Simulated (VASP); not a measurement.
# TaSb (Fm-3m) in VASP: settings compared

TaSb is run at these levels: PBE+U, r2SCAN; tasks: single point.

Program: VASP 6.6.1. These are calculated values, not measurements. Logs are shortened: lines on timing, memory, paths and dates and some standing lists are left out, and cuts for length are marked.

### 1 The cell of the first run

Symmetry: Fm-3m, No. 225, cubic system. The conventional cell has a = 5.744 Å, b = 5.744 Å, c = 5.744 Å, α = 90.00°, β = 90.00°, γ = 90.00°. Within 3.8 Å of Ta (site symmetry m-3m) lie 6 Sb at 2.87 Å. Within 3.8 Å of Sb (site symmetry m-3m) lie 6 Ta at 2.87 Å.

### 2 Single point, PBE+U

Contents of INCAR:

```
SYSTEM = TaSb
  PREC = Accurate
  ENCUT = 500
  EDIFF = 1E-6
  ISMEAR = -1
  SIGMA = 0.1
  LREAL = .FALSE.
  LASPH = .TRUE.
  NELM = 200
  ALGO = Normal
  ISIF = 2
  LWAVE = .FALSE.
  LCHARG = .FALSE.
  LMAXMIX = 4
  LDAU = .TRUE.
  LDAUTYPE = 2
  LDAUL = 2 -1
  LDAUU = 1 0
  LDAUJ = 0 0
  LDAUPRINT = 1
  GGA = PE
  NBANDS = 15
  GGA_COMPAT = .FALSE.
```

Contents of KPOINTS:

```
Automatic mesh
0
G
  5 5 5
  0 0 0
```

Contents of POSCAR:

```
TaSb
1.0
    0.0000000000      2.8719400000      2.8719400000
    2.8719400000      0.0000000000      2.8719400000
    2.8719400000      2.8719400000      0.0000000000
Ta Sb
1 1
Direct
    0.0000000000      0.0000000000      0.0000000000
    0.5000000000      0.5000000000      0.5000000000
```

Potentials or basis: VASP PAW PBE potentials, release 64 (Ta_pv, Sb).

Run with:

```console
> cat potpaw_PBE.64/Ta_pv/POTCAR potpaw_PBE.64/Sb/POTCAR > POTCAR
> mpirun -np 1 vasp_std > vasp.out
```

OUTCAR:

```text
SYSTEM = TaSb
   PREC = Accurate
   ENCUT = 500
   EDIFF = 1E-6
   ISMEAR = -1
   LREAL = .FALSE.
   LASPH = .TRUE.
   NELM = 200
   ISIF = 2
   GGA = PE

 ion  position               nearest neighbor table
   1  0.000  0.000  0.000-   2 2.87   2 2.87   2 2.87   2 2.87   2 2.87   2 2.87
   2  0.500  0.500  0.500-   1 2.87   1 2.87   1 2.87   1 2.87   1 2.87   1 2.87

  LATTYP: Found a face centered cubic cell.
 ALAT       =     5.7438800000

  Lattice vectors:

 A1 = (   0.0000000000,   2.8719400000,   2.8719400000)
 A2 = (   2.8719400000,   0.0000000000,   2.8719400000)
 A3 = (   2.8719400000,   2.8719400000,   0.0000000000)

Analysis of symmetry for initial positions (statically):
=====================================================================
 Subroutine PRICEL returns:
 Original cell was already a primitive cell.

 Routine SETGRP: Setting up the symmetry group for a
 face centered cubic supercell.

 Subroutine GETGRP returns: Found 48 space group operations
 (whereof 48 operations were pure point group operations)
 out of a pool of 48 trial point group operations.

The static configuration has the point symmetry O_h .

Analysis of symmetry for dynamics (positions and initial velocities):
=====================================================================
 Subroutine PRICEL returns:
 Original cell was already a primitive cell.

 Routine SETGRP: Setting up the symmetry group for a
 face centered cubic supercell.

 Subroutine GETGRP returns: Found 48 space group operations
 (whereof 48 operations were pure point group operations)
 out of a pool of 48 trial point group operations.

The dynamic configuration has the point symmetry O_h .

 Subroutine INISYM returns: Found 48 space group operations
 (whereof 48 operations are pure point group operations),
 and found     1 'primitive' translations

----------------------------------------------------------------------------------------

                                     Primitive cell

  volume of cell :      47.3757

  direct lattice vectors                    reciprocal lattice vectors
     0.000000000  2.871940000  2.871940000    -0.174098345  0.174098345  0.174098345
     2.871940000  0.000000000  2.871940000     0.174098345 -0.174098345  0.174098345
     2.871940000  2.871940000  0.000000000     0.174098345  0.174098345 -0.174098345

  length of vectors
     4.061536498  4.061536498  4.061536498     0.301547178  0.301547178  0.301547178

  position of ions in fractional coordinates (direct lattice)
     0.000000000  0.000000000  0.000000000
     0.500000000  0.500000000  0.500000000

  ion indices of the primitive-cell ions
   primitive index   ion index
                 1           1
                 2           2

----------------------------------------------------------------------------------------

 KPOINTS: Automatic mesh

Automatic generation of k-mesh.
 Grid dimensions read from file:
 generate k-points for:    5    5    5

 Generating k-lattice:

  Cartesian coordinates                     Fractional coordinates (reciprocal lattice)
    -0.034819669  0.034819669  0.034819669     0.200000000  0.000000000  0.000000000
     0.034819669 -0.034819669  0.034819669     0.000000000  0.200000000  0.000000000
     0.034819669  0.034819669 -0.034819669     0.000000000  0.000000000  0.200000000

  Length of vectors
     0.060309436  0.060309436  0.060309436

  Shift w.r.t. Gamma in fractional coordinates (k-lattice)
     0.000000000  0.000000000  0.000000000

 Subroutine IBZKPT returns following result:
 ===========================================

 Found     10 irreducible k-points:

 Following reciprocal coordinates:
            Coordinates               Weight
  0.000000  0.000000  0.000000      1.000000
  0.200000  0.000000  0.000000      8.000000
  0.400000  0.000000  0.000000      8.000000
  0.200000  0.200000  0.000000      6.000000
  0.400000  0.200000  0.000000     24.000000
 -0.400000  0.200000  0.000000     24.000000
 -0.200000  0.200000  0.000000     12.000000
  0.400000  0.400000  0.000000      6.000000
 -0.400000  0.400000  0.000000     12.000000
 -0.400000  0.400000  0.200000     24.000000
   k-points           NKPTS =     10   k-points in BZ     NKDIM =     10   number of bands    NBANDS=     15
   number of dos      NEDOS =    301   number of ions     NIONS =      2
   total plane-waves  NPLWV =  27000
   dimension x,y,z NGX =    30 NGY =   30 NGZ =   30
   dimension x,y,z NGXF=    60 NGYF=   60 NGZF=   60
   ions per type =               1   1
   NGX,Y,Z   is equivalent  to a cutoff of  12.28, 12.28, 12.28 a.u.
   NGXF,Y,Z  is equivalent  to a cutoff of  24.56, 24.56, 24.56 a.u.
 SYSTEM =  TaSb
   PREC   = accura    normal or accurate (medium, high low for compatibility)
   ISTART =      0    job   : 0-new  1-cont  2-samecut
   ICHARG =      2    charge: 1-file 2-atom 10-const
   ISPIN  =      1    spin polarized calculation?
   LNONCOLLINEAR =      F non collinear calculations
   LSORBIT =      F    spin-orbit coupling
   LASPH  =      T    aspherical Exc in radial PAW
   ENCUT  =  500.0 eV  36.75 Ry    6.06 a.u.   7.41  7.41  7.41*2*pi/ulx,y,z
   NELM   =    200;   NELMIN=  2; NELMDL= -5     # of ELM steps
   EDIFF  = 0.1E-05   stopping-criterion for ELM
   LREAL  =      F    real-space projection
   EDIFFG = 0.1E-04   stopping-criterion for IOM
   NSW    =      0    number of steps for IOM
   IBRION =     -1    ionic relax: 0-MD 1-quasi-New 2-CG
   NFREE  =      0    steps in history (QN), initial steepest desc. (CG)
   ISIF   =      2    stress and relaxation
   ISYM   =      2    0-nonsym 1-usesym 2-fastsym
   POTIM  = 0.5000    time-step for ionic-motion
   TEBEG  =    0.0;   TEEND  =   0.0 temperature during run
   PSTRESS=    0.0 pullay stress
   NELECT =      16.0000    total number of electrons
   NUPDOWN=      -1.0000    fix difference up-down
   EMIN   =  10.00;   EMAX   =-10.00  energy-range for DOS
   EFERMI =   0.00;   METHOD = LEGACY
   ISMEAR =    -1;   SIGMA  =   0.10  broadening in eV -4-tet -1-fermi 0-gaus
   EFERMI_NEDOS =   21; number of points for ismear=-14 and -15
   IALGO  =     38    algorithm
   IMIX   =      4    mixing-type and parameters
     AMIX     =   0.40;   BMIX     =  1.00
     AMIX_MAG =   1.60;   BMIX_MAG =  1.00
  volume/ion in A,a.u.               =      23.69       159.85
  Fermi-wavevector in a.u.,A,eV,Ry     =   1.140065  2.154410 17.684136  1.299747
  Thomas-Fermi vector in A             =   2.276767
   LORBIT       =      0    0 simple, 1 ext, 2 COOP (PROOUT), +10 PAW based schemes
 LDA+U is selected, type is set to LDAUTYPE =  2
   angular momentum for each species LDAUL =     2   -1
   U (eV)           for each species LDAUU =   1.0  0.0
   J (eV)           for each species LDAUJ =   0.0  0.0
   GGA     = PE    functional components
   LHFCALC =     F    Hartree Fock is set to
   AEXX    =    0.0000 exact exchange contribution
   IVDW    =     0    specifies the selected vdW correction
   LEPSILON=     F    determine dielectric tensor
   LRPA    =     F    only Hartree local field effects (RPA)
 non-spin polarized calculation
  energy-cutoff  :      500.00
  volume of cell :       47.38
 maximum number of plane-waves:      1243
 NGX is ok and might be reduce to    30

atom =   1  type =  1  l = 2

 onsite density matrix

spin component  1

  0.2205 -0.0000 -0.0000 -0.0000 -0.0000
 -0.0000  0.2205  0.0000 -0.0000 -0.0000
 -0.0000  0.0000  0.2519 -0.0000  0.0000
 -0.0000 -0.0000 -0.0000  0.2205 -0.0000
 -0.0000 -0.0000  0.0000 -0.0000  0.2519

spin component  2

  0.2205 -0.0000 -0.0000 -0.0000 -0.0000
 -0.0000  0.2205  0.0000 -0.0000 -0.0000
 -0.0000  0.0000  0.2519 -0.0000  0.0000
 -0.0000 -0.0000 -0.0000  0.2205 -0.0000
 -0.0000 -0.0000  0.0000 -0.0000  0.2519

 occupancies and eigenvectors

  o =  0.2205  v =  1.0000  0.0000  0.0000  0.0000  0.0000  0.0000  0.0000  0.0000  0.0000  0.0000      0.0000  0.0000  0.0000  0.0000  0.0000  0.0000  0.0000  0.0000  0.0000  0.0000
  o =  0.2205  v =  0.0000  0.0000  0.0000  0.0000  0.0000  1.0000  0.0000  0.0000  0.0000  0.0000      0.0000  0.0000  0.0000  0.0000  0.0000  0.0000  0.0000  0.0000  0.0000  0.0000
  o =  0.2205  v =  0.0000 -0.1594 -0.0000 -0.9872  0.0000  0.0000  0.0000  0.0000  0.0000  0.0000      0.0000  0.0000  0.0000  0.0000  0.0000  0.0000  0.0000  0.0000  0.0000  0.0000
  o =  0.2205  v =  0.0000  0.0000  0.0000  0.0000  0.0000  0.0000 -0.1594 -0.0000 -0.9872  0.0000      0.0000  0.0000  0.0000  0.0000  0.0000  0.0000  0.0000  0.0000  0.0000  0.0000
  o =  0.2205  v =  0.0000  0.9872  0.0000 -0.1594  0.0000  0.0000  0.0000  0.0000  0.0000  0.0000      0.0000  0.0000  0.0000  0.0000  0.0000  0.0000  0.0000  0.0000  0.0000  0.0000
  o =  0.2205  v =  0.0000  0.0000  0.0000  0.0000  0.0000  0.0000  0.9872  0.0000 -0.1594  0.0000      0.0000  0.0000  0.0000  0.0000  0.0000  0.0000  0.0000  0.0000  0.0000  0.0000
  o =  0.2519  v =  0.0000  0.0000  0.0250 -0.0000 -0.9997  0.0000  0.0000  0.0000  0.0000  0.0000      0.0000  0.0000  0.0000  0.0000  0.0000  0.0000  0.0000  0.0000  0.0000  0.0000
  o =  0.2519  v =  0.0000  0.0000  0.0000  0.0000  0.0000  0.0000  0.0000  0.0250 -0.0000 -0.9997      0.0000  0.0000  0.0000  0.0000  0.0000  0.0000  0.0000  0.0000  0.0000  0.0000
  o =  0.2519  v =  0.0000  0.0000  0.0000  0.0000  0.0000  0.0000 -0.0000  0.9997 -0.0000  0.0250      0.0000  0.0000  0.0000  0.0000  0.0000  0.0000  0.0000  0.0000  0.0000  0.0000
  o =  0.2519  v =  0.0000 -0.0000  0.9997 -0.0000  0.0250  0.0000  0.0000  0.0000  0.0000  0.0000      0.0000  0.0000  0.0000  0.0000  0.0000  0.0000  0.0000  0.0000  0.0000  0.0000

 number of electron      16.0000001 magnetization

 Free energy of the ion-electron system (eV)
  ---------------------------------------------------
  ext. energy  EPLUGINS =         0.00000000
  ---------------------------------------------------
  free energy    TOTEN  =       -13.76965555 eV

  energy without entropy =      -13.66513868  energy(sigma->0) =      -13.71739711

 E-fermi :   7.5632     XC(G=0): -10.9207

 val. band max:        7.4585124226   @ k =  -0.4000   0.4000   0.2000
 cond. band min:       7.5951511820   @ k =  -0.4000   0.2000   0.0000
 fundamental gap:      0.1366387594
 Fermi energy:         7.5631808761

 k-point     1 :       0.0000    0.0000    0.0000
  band No.  band energies     occupation
      1     -28.2155      2.00000
      2     -28.2155      2.00000
      3     -28.2155      2.00000
      4      -4.6448      2.00000
      5       6.4395      1.99997
      6       6.4395      1.99997
      7       6.4395      1.99997
      8       6.9441      1.99591
      9       6.9441      1.99591
     10       7.8218      0.14004
     11       7.8218      0.14004
     12       7.8218      0.14004
     13      11.4204      0.00000
     14      13.8721      0.00000
     15      18.1649      0.00000

 k-point     2 :       0.2000    0.0000    0.0000
  band No.  band energies     occupation
      1     -28.2298      2.00000
      2     -28.2158      2.00000
      3     -28.2158      2.00000
      4      -4.0878      2.00000
      5       4.2749      2.00000
      6       5.1747      2.00000
      7       5.1747      2.00000
      8       6.9458      1.99584
      9       6.9458      1.99584
     10       7.6072      0.78342
     11      10.1658      0.00000
     12      10.1658      0.00000
     13      13.2929      0.00000
     14      14.5900      0.00000
     15      16.0964      0.00000
[... 113 lines left out ...]
      3     -28.2269      2.00000
      4      -2.4463      2.00000
      5       2.8738      2.00000
      6       3.2108      2.00000
      7       4.8088      2.00000
      8       6.1459      2.00000
      9       8.4563      0.00026
     10       8.5880      0.00007
     11       8.8393      0.00001
     12       9.0953      0.00000
     13      11.7437      0.00000
     14      15.8405      0.00000
     15      17.0860      0.00000

 k-point    10 :      -0.4000    0.4000    0.2000
  band No.  band energies     occupation
      1     -28.2447      2.00000
      2     -28.2359      2.00000
      3     -28.2251      2.00000
      4      -2.4109      2.00000
      5       2.3230      2.00000
      6       3.6071      2.00000
      7       3.9381      2.00000
      8       7.4585      1.48028
      9       7.6725      0.50185
     10       8.4493      0.00028
     11       8.8952      0.00000
     12      10.1286      0.00000
     13      13.1941      0.00000
     14      15.0331      0.00000
     15      15.6192      0.00000

------------------------ aborting loop because EDIFF is reached ----------------------------------------

  FORCE on cell =-STRESS in cart. coord.  units (eV):
  Direction    XX          YY          ZZ          XY          YZ          ZX
  --------------------------------------------------------------------------------------
  -------------------------------------------------------------------------------------
  Total       -1.0562937     -1.0562937     -1.0562937      0.0000000      0.0000000      0.0000000
  in kB      -35.7222827    -35.7222827    -35.7222827      0.0000000      0.0000000      0.0000000
  external PRESSURE =     -35.7222827 kB  Pullay stress =       0.0000000 kB

 VOLUME and BASIS-vectors are now :
 -----------------------------------------------------------------------------
  energy-cutoff  :      500.00
  volume of cell :       47.38
      direct lattice vectors                 reciprocal lattice vectors
     0.000000000  2.871940000  2.871940000    -0.174098345  0.174098345  0.174098345
     2.871940000  0.000000000  2.871940000     0.174098345 -0.174098345  0.174098345
     2.871940000  2.871940000  0.000000000     0.174098345  0.174098345 -0.174098345

 POSITION                                       TOTAL-FORCE (eV/Angst)
 -----------------------------------------------------------------------------------
      0.00000      0.00000      0.00000         0.000000     -0.000000     -0.000000
      2.87194      2.87194      2.87194        -0.000000      0.000000      0.000000
 -----------------------------------------------------------------------------------
    total drift:                               -0.000000      0.000000      0.000000

  FREE ENERGIE OF THE ION-ELECTRON SYSTEM (eV)
  ---------------------------------------------------
  free  energy   TOTEN  =       -13.7696555456 eV

  energy  without entropy=      -13.6651386837  energy(sigma->0) =      -13.71739711
```

It took 13 s on 1 thread of Intel Xeon 8481C, shared host; peak memory 0.16 GiB.

Results:

```
Free energy            : -13.7697 eV
Pressure               : -3.6 GPa
Band gap on the k mesh : zero (bands 8 and 9 overlap by 0.91 eV)
```

Levels at points of the mesh, in eV from the Fermi level:
```tsv
k point	band 5	band 6	band 7	band 8	band 9	band 10	band 11	band 12
(0.00, 0.00, 0.00)	-1.12	-1.12	-1.12	-0.62	-0.62	0.26	0.26	0.26
```

Eigenvalues of the final occupation matrices:
```
    site  spin  trace               eigenvalues
site 1 d     1   1.17  0.22 0.22 0.22 0.25 0.25
site 1 d     2   1.17  0.22 0.22 0.22 0.25 0.25
```

Caveat: the k points lie up to 0.38 Å⁻¹ apart, too coarse for converged energies and pressures of a metal; spin-orbit coupling is left out, which moves the levels of the heavy elements; U without spin polarisation on a metal has little footing; the U is typed as a test and isn't derived for this compound.

### 3 Single point, r2SCAN

POSCAR is that of step 2.

Contents of INCAR.step1:

```
SYSTEM = TaSb
PREC = Accurate
ENCUT = 550
ISMEAR = -1
SIGMA = 0.1
LREAL = .False.
LASPH = .True.
NELM = 120
NBANDS = 15
GGA = PE
ALGO = Normal
EDIFF = 1E-5
LWAVE = .True.
LCHARG = .False.
GGA_COMPAT = .False.
```

Contents of INCAR.step2:

```
SYSTEM = TaSb
PREC = Accurate
ENCUT = 550
EDIFF = 1E-6
ISMEAR = -1
SIGMA = 0.1
LREAL = .False.
LASPH = .True.
NELM = 120
ALGO = Normal
ISIF = 2
LWAVE = .False.
LCHARG = .False.
METAGGA = R2SCAN
LMIXTAU = .True.
NBANDS = 15
ISTART = 1
GGA_COMPAT = .False.
```

Contents of KPOINTS:

```
Automatic mesh
0
Gamma
  5 5 5
  0 0 0
```

Potentials or basis: VASP PAW PBE potentials, release 64 (Ta_pv, Sb).

Run with:

```console
> cat potpaw_PBE.64/Ta_pv/POTCAR potpaw_PBE.64/Sb/POTCAR > POTCAR
> cp INCAR.step1 INCAR
> mpirun -np 1 vasp_std > vasp.out
> cp INCAR.step2 INCAR
> mpirun -np 1 vasp_std > vasp.out
```

Wall time 35 s (1 thread of Intel Xeon 8481C, shared host); peak memory 0.19 GiB.

It converged, with:

| Property | Result |
| --- | --- |
| Free energy | -72.9874 eV |
| Pressure | -6.1 GPa |
| Band gap on the k mesh | zero (bands 8 and 9 overlap by 1.05 eV) |

Levels at points of the mesh, in eV from the Fermi level:
```csv
k point,band 5,band 6,band 7,band 8,band 9,band 10,band 11,band 12
"(0.00, 0.00, 0.00)",-1.22,-1.22,-1.22,-0.79,-0.79,0.15,0.15,0.15
```

Caveat: the k points lie up to 0.38 Å⁻¹ apart, too coarse for converged energies and pressures of a metal; the PAW data sets were made with another functional, which shifts forces and pressure a little; spin-orbit coupling is left out, which moves the levels of the heavy elements.

The gap in the log of VASP goes by the Fermi energy; the results here count the filled bands.